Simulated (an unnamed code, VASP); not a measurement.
# Hg in VASP and in the unnamed code

```xyz
2
Lattice="3.4393 0.0000 0.0000 -1.7197 2.9785 0.0000 0.0000 0.0000 5.4236" Properties=species:S:1:pos:R:3 pbc="T T T"
Hg    1.7197    0.9928    4.0677
Hg    0.0000    1.9857    1.3559
```

Alike in both runs: task single point; functional PBE; dispersion D3(BJ); k mesh 18 × 18 × 10; occupations gaussian, width 0.15 eV; no spin polarisation.

|  | VASP | unnamed code |
| --- | --- | --- |
| version | VASP 6.6.1 | unnamed code |
| potentials or method | VASP PAW PBE potentials, release 64 (Hg) | scalar-relativistic, plane waves, PAW |
| plane-wave cutoff (eV) | 520 | 420 |
| valence electrons in the cell | 24 | 40 |

The unnamed code gave:

| Property | Result |
| --- | --- |
| gap on the k mesh at the Fermi level (eV) | none |
| pressure (GPa) | -0.9 |

Q: What did VASP give for the same quantities?

A: gap on the k mesh at the Fermi level (eV): none; pressure (GPa): -0.8.

A gap of «none» marks a metal or a gap that the smearing closes. VASP's potentials hold 24 valence electrons a cell and the unnamed code's 40, so a difference there can come from the potentials and not from the codes.

Neither program's run includes spin-orbit coupling.

Cost of the runs:

|  | VASP | unnamed code |
| --- | --- | --- |
| wall time | not given | 10 s |
| run on | 1 core | 1 thread |
| processor | Intel Xeon 8259CL | Arm Neoverse V1 |
| launch command | `mpirun -np 1 vasp_std > vasp.out` | `dft run input.yaml --threads 1 --pin off --max-ram 2048MiB --backend cpu --events-out ev --progress --plain --runs-dir out` |

Each run was timed once on a host shared with other jobs, which can slow it. A run may also have computed things that aren't shown. The unnamed code was a development build. These times show the scale of the cost.
